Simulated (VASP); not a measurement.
# ZnS (F-43m) in VASP: a series of runs

Runs on ZnS. Level: PBE. Tasks: single point.

All numbers are computed with VASP 6.6.1; they aren't measurements. Logs are shortened: lines on timing, memory, paths and dates and some standing lists are left out, and cuts for length are marked.

**The experiment to reproduce.**

“Electronic, vibrational, and thermodynamic properties of ZnS (zincblende and rocksalt structure)”, 2009, arxiv:0911.5022 quotes, for a bulk crystal of ZnS at 19 K: band gap 3.85 eV (direct).

The runs below are set against these values where they give the same quantity.

### Step 1. The cell of the first run

Symmetry: F-43m, No. 216, cubic system. The conventional cell has a = 5.498 Å, b = 5.498 Å, c = 5.498 Å, α = 90.00°, β = 90.00°, γ = 90.00°. Within 3.1 Å of Zn (site symmetry -43m) lie 4 S at 2.38 Å. S (site symmetry -43m) has 4 Zn at 2.38 Å within 3.1 Å.

### Step 2. Single point, PBE (20.77 Å³/atom)

The input, INCAR:

```
PREC = Accurate
ENCUT = 500
EDIFF = 1E-6
ISMEAR = 0
SIGMA = 0.02
LREAL = False
LASPH = True
NELM = 120
ALGO = Normal
ISIF = 2
LWAVE = False
LCHARG = True
GGA = PE
LELF = True
LVHAR = True
NBANDS = 16
GGA_COMPAT = False
```

The input, KPOINTS:

```
regular mesh
0
Gamma
  8 8 8
```

The input, POSCAR:

```
ZnS
1.0
    0.0000000000      2.7488388670      2.7488388670
    2.7488388670      0.0000000000      2.7488388670
    2.7488388670      2.7488388670      0.0000000000
Zn S
1 1
Direct
    0.2500000000      0.2500000000      0.2500000000
    0.0000000000      0.0000000000      0.0000000000
```

Potentials or basis: VASP PAW PBE potentials, release 64 (Zn, S).

The run is started by

```console
$ cat potpaw_PBE.64/Zn/POTCAR potpaw_PBE.64/S/POTCAR > POTCAR
$ mpirun -np 1 vasp_std > vasp.out
```

OUTCAR:

```text
PREC = Accurate
   ENCUT = 500
   EDIFF = 1E-6
   ISMEAR = 0
   LREAL = False
   LASPH = True
   NELM = 120
   ISIF = 2
   GGA = PE

 ion  position               nearest neighbor table
   1  0.250  0.250  0.250-   2 2.38   2 2.38   2 2.38   2 2.38
   2  0.000  0.000  0.000-   1 2.38   1 2.38   1 2.38   1 2.38

  LATTYP: Found a face centered cubic cell.
 ALAT       =     5.4976777340

  Lattice vectors:

 A1 = (   0.0000000000,   2.7488388670,   2.7488388670)
 A2 = (   2.7488388670,   0.0000000000,   2.7488388670)
 A3 = (   2.7488388670,   2.7488388670,   0.0000000000)

Analysis of symmetry for initial positions (statically):
=====================================================================
 Subroutine PRICEL returns:
 Original cell was already a primitive cell.

 Routine SETGRP: Setting up the symmetry group for a
 face centered cubic supercell.

 Subroutine GETGRP returns: Found 24 space group operations
 (whereof 24 operations were pure point group operations)
 out of a pool of 48 trial point group operations.

The static configuration has the point symmetry T_d .

Analysis of symmetry for dynamics (positions and initial velocities):
=====================================================================
 Subroutine PRICEL returns:
 Original cell was already a primitive cell.

 Routine SETGRP: Setting up the symmetry group for a
 face centered cubic supercell.

 Subroutine GETGRP returns: Found 24 space group operations
 (whereof 24 operations were pure point group operations)
 out of a pool of 48 trial point group operations.

The dynamic configuration has the point symmetry T_d .

 Subroutine INISYM returns: Found 24 space group operations
 (whereof 24 operations are pure point group operations),
 and found     1 'primitive' translations

----------------------------------------------------------------------------------------

                                     Primitive cell

  volume of cell :      41.5411

  direct lattice vectors                    reciprocal lattice vectors
     0.000000000  2.748838867  2.748838867    -0.181894983  0.181894983  0.181894983
     2.748838867  0.000000000  2.748838867     0.181894983 -0.181894983  0.181894983
     2.748838867  2.748838867  0.000000000     0.181894983  0.181894983 -0.181894983

  length of vectors
     3.887445206  3.887445206  3.887445206     0.315051353  0.315051353  0.315051353

  position of ions in fractional coordinates (direct lattice)
[... 78 lines left out ...]
   NELM   =    120;   NELMIN=  2; NELMDL= -5     # of ELM steps
   EDIFF  = 0.1E-05   stopping-criterion for ELM
   LREAL  =      F    real-space projection
   EDIFFG = 0.1E-04   stopping-criterion for IOM
   NSW    =      0    number of steps for IOM
   IBRION =     -1    ionic relax: 0-MD 1-quasi-New 2-CG
   NFREE  =      0    steps in history (QN), initial steepest desc. (CG)
   ISIF   =      2    stress and relaxation
   ISYM   =      2    0-nonsym 1-usesym 2-fastsym
   POTIM  = 0.5000    time-step for ionic-motion
   TEBEG  =    0.0;   TEEND  =   0.0 temperature during run
   PSTRESS=    0.0 pullay stress
   NELECT =      18.0000    total number of electrons
   NUPDOWN=      -1.0000    fix difference up-down
   EMIN   =  10.00;   EMAX   =-10.00  energy-range for DOS
   EFERMI =   0.00;   METHOD = LEGACY
   ISMEAR =     0;   SIGMA  =   0.02  broadening in eV -4-tet -1-fermi 0-gaus
   EFERMI_NEDOS =   21; number of points for ismear=-14 and -15
   IALGO  =     38    algorithm
   IMIX   =      4    mixing-type and parameters
     AMIX     =   0.40;   BMIX     =  1.00
     AMIX_MAG =   1.60;   BMIX_MAG =  1.00
  volume/ion in A,a.u.               =      20.77       140.17
  Fermi-wavevector in a.u.,A,eV,Ry     =   1.238815  2.341021 20.880346  1.534662
  Thomas-Fermi vector in A             =   2.373324
   LORBIT       =      0    0 simple, 1 ext, 2 COOP (PROOUT), +10 PAW based schemes
   GGA     = PE    functional components
   LHFCALC =     F    Hartree Fock is set to
   AEXX    =    0.0000 exact exchange contribution
   IVDW    =     0    specifies the selected vdW correction
   LEPSILON=     F    determine dielectric tensor
   LRPA    =     F    only Hartree local field effects (RPA)
 non-spin polarized calculation
 Gauss-broadening in eV      SIGMA  =   0.02
  energy-cutoff  :      500.00
  volume of cell :       41.54
 maximum number of plane-waves:      1067
   NGX = 15   NGY = 15   NGZ = 15

 number of electron      17.9999990 magnetization

 Free energy of the ion-electron system (eV)
  ---------------------------------------------------
  ext. energy  EPLUGINS =         0.00000000
  ---------------------------------------------------
  free energy    TOTEN  =        -6.84588849 eV

  energy without entropy =       -6.84588849  energy(sigma->0) =       -6.84588849

 E-fermi :   1.7926     XC(G=0):  -9.3894

 val. band max:        1.6408361281   @ k =   0.0000   0.0000   0.0000
 cond. band min:       3.5322087118   @ k =   0.0000   0.0000   0.0000
 fundamental gap:      1.8913725837
 Fermi energy:         1.7926019536

 k-point     1 :       0.0000    0.0000    0.0000
  band No.  band energies     occupation
      1     -11.1539      2.00000
      2      -4.5080      2.00000
      3      -4.5080      2.00000
      4      -4.5080      2.00000
      5      -4.0690      2.00000
      6      -4.0690      2.00000
[... 433 lines left out ...]
      3      -4.3417      2.00000
      4      -4.1091      2.00000
      5      -4.0569      2.00000
      6      -3.8252      2.00000
[... 8 lines left out ...]
     15      14.9065      0.00000
     16      15.6655      0.00000

 [... further k-points ...]

------------------------ aborting loop because EDIFF is reached ----------------------------------------

  FORCE on cell =-STRESS in cart. coord.  units (eV):
  Direction    XX          YY          ZZ          XY          YZ          ZX
  --------------------------------------------------------------------------------------
  -------------------------------------------------------------------------------------
  Total       -0.4691494     -0.4691494     -0.4691494     -0.0000000      0.0000000      0.0000000
  in kB      -18.0943879    -18.0943879    -18.0943879     -0.0000000      0.0000000      0.0000000
  external PRESSURE =     -18.0943879 kB  Pullay stress =       0.0000000 kB

 VOLUME and BASIS-vectors are now :
 -----------------------------------------------------------------------------
  energy-cutoff  :      500.00
  volume of cell :       41.54
      direct lattice vectors                 reciprocal lattice vectors
     0.000000000  2.748838867  2.748838867    -0.181894983  0.181894983  0.181894983
     2.748838867  0.000000000  2.748838867     0.181894983 -0.181894983  0.181894983
     2.748838867  2.748838867  0.000000000     0.181894983  0.181894983 -0.181894983

 POSITION                                       TOTAL-FORCE (eV/Angst)
 -----------------------------------------------------------------------------------
      1.37442      1.37442      1.37442         0.000000      0.000000      0.000000
      0.00000      0.00000      0.00000        -0.000000     -0.000000     -0.000000
 -----------------------------------------------------------------------------------
    total drift:                               -0.000000     -0.000000     -0.000001

  FREE ENERGIE OF THE ION-ELECTRON SYSTEM (eV)
  ---------------------------------------------------
  free  energy   TOTEN  =        -6.8458884949 eV

  energy  without entropy=       -6.8458884949  energy(sigma->0) =       -6.84588849
```

OSZICAR:

```text
N       E                     dE             d eps       ncg     rms          rms(c)
DAV:   1     0.827605021189E+02    0.82761E+02   -0.83375E+03   928   0.127E+03
DAV:   2    -0.184822319567E+01   -0.84609E+02   -0.78268E+02  1032   0.253E+02
DAV:   3    -0.722246093776E+01   -0.53742E+01   -0.53433E+01  1184   0.600E+01
DAV:   4    -0.727368032552E+01   -0.51219E-01   -0.51207E-01  1072   0.621E+00
DAV:   5    -0.727422504560E+01   -0.54472E-03   -0.54470E-03  1232   0.611E-01    0.625E+00
DAV:   6    -0.686465099257E+01    0.40957E+00   -0.73756E-01  1376   0.291E+01    0.492E+00
DAV:   7    -0.684614839999E+01    0.18503E-01   -0.23404E-01  1056   0.425E+00    0.256E+00
DAV:   8    -0.684542013313E+01    0.72827E-03   -0.48033E-03  1208   0.715E-01    0.661E-01
DAV:   9    -0.684571631793E+01   -0.29618E-03   -0.11376E-03  1080   0.273E-01    0.106E-01
DAV:  10    -0.684589137505E+01   -0.17506E-03   -0.19946E-04  1136   0.149E-01    0.586E-02
DAV:  11    -0.684588726705E+01    0.41080E-05   -0.37041E-05  1104   0.101E-01    0.570E-03
DAV:  12    -0.684588843088E+01   -0.11638E-05   -0.37499E-06  1216   0.213E-02    0.427E-03
DAV:  13    -0.684588849493E+01   -0.64051E-07   -0.67448E-07   912   0.930E-03
   1 F= -.68458885E+01 E0= -.68458885E+01  d E =-.649610E-29
```

Wall time 17 s (1 thread of Intel Xeon (Emerald Rapids), shared host); peak memory 0.16 GiB.

What came out:

```yaml
Free_energy: -6.8459 eV
Pressure: -1.8 GPa
Band_gap_on_the_k_mesh: 1.89 eV
```

Levels at points of the mesh, in eV from the valence-band top:
| k point | band 5 | band 6 | band 7 | band 8 | band 9 | band 10 | band 11 | band 12 | band 13 | band 14 |
| --- | --- | --- | --- | --- | --- | --- | --- | --- | --- | --- |
| (0.00, 0.00, 0.00) | -5.71 | -5.71 | 0.00 | 0.00 | 0.00 | 1.89 | 6.43 | 6.43 | 6.43 | 11.58 |
| (0.50, 0.00, 0.00) | -5.68 | -5.53 | -4.96 | -0.79 | -0.79 | 3.21 | 6.95 | 6.95 | 8.68 | 11.94 |
| (0.50, 0.50, 0.00) | -5.64 | -5.51 | -4.36 | -2.04 | -2.04 | 3.52 | 4.07 | 10.63 | 11.62 | 11.62 |

Expect the measured gap to be larger: semilocal functionals such as PBE lack the derivative discontinuity.

### Step 3. Single point, PBE

This run uses another cell than the first one, of 20.17 Å³/atom.

The input, INCAR:

```
SYSTEM = ZnS
PREC     = Accurate       ! precision mode
ENCUT    = 500            ! plane-wave cutoff, eV
EDIFF    = 1E-6           ! SCF threshold, eV
ISMEAR   = 0              ! smearing method
SIGMA    = 0.02           ! smearing width, eV
LREAL    = .False.        ! projectors in reciprocal space
LASPH    = .True.         ! aspherical terms in the spheres
NELM     = 120            ! most SCF steps
ALGO     = Normal         ! electronic algorithm
ISIF     = 2              ! what is computed and relaxed
LWAVE    = .False.        ! write WAVECAR
LCHARG   = .False.        ! write CHGCAR
GGA      = PE             ! functional
NBANDS   = 16             ! bands
GGA_COMPAT= .False.
```

The input, KPOINTS:

```
Automatic mesh
0
Gamma
  8 8 8
  0 0 0
```

The input, POSCAR:

```
ZnS
1.0
    0.0000000000      2.7218877308      2.7218877308
    2.7218877308      0.0000000000      2.7218877308
    2.7218877308      2.7218877308      0.0000000000
Zn S
1 1
Direct
    0.2500000000      0.2500000000      0.2500000000
    0.0000000000      0.0000000000      0.0000000000
```

Potentials or basis: VASP PAW PBE potentials, release 64 (Zn, S).

The run is started by

```console
$ cat potpaw_PBE.64/Zn/POTCAR potpaw_PBE.64/S/POTCAR > POTCAR
$ mpirun -np 1 vasp_std > vasp.out
```

Wall time 14 s (1 thread of Intel Xeon (Emerald Rapids), shared host); peak memory 0.16 GiB.

It converged, with:

```
Free energy            : -6.8521 eV
Pressure               : 0.1 GPa
Band gap on the k mesh : 2.02 eV
```

Levels at points of the mesh, in eV from the valence-band top:
```
           k point  band 6  band 7  band 8  band 9  band 10  band 11  band 12  band 13
(0.00, 0.00, 0.00)   -5.78    0.00    0.00    0.00     2.02     6.41     6.41     6.41
(0.50, 0.00, 0.00)   -5.59   -5.15   -0.83   -0.83     3.27     6.94     6.94     8.79
(0.50, 0.50, 0.00)   -5.57   -4.47   -2.14   -2.14     3.46     4.07    10.83    11.82
```

### Step 4. How close it comes

Step 3. Against the measured gap of ZnS, 3.85 eV (direct; 19 K; quoted in “Electronic, vibrational, and thermodynamic properties of ZnS (zincblende and rocksalt structure)”, 2009, arxiv:0911.5022), the calculated 2.02 eV is off by -1.83 eV. The value is that of PBE, without temperature or zero-point motion. Semilocal functionals fall short of measured gaps as a rule.
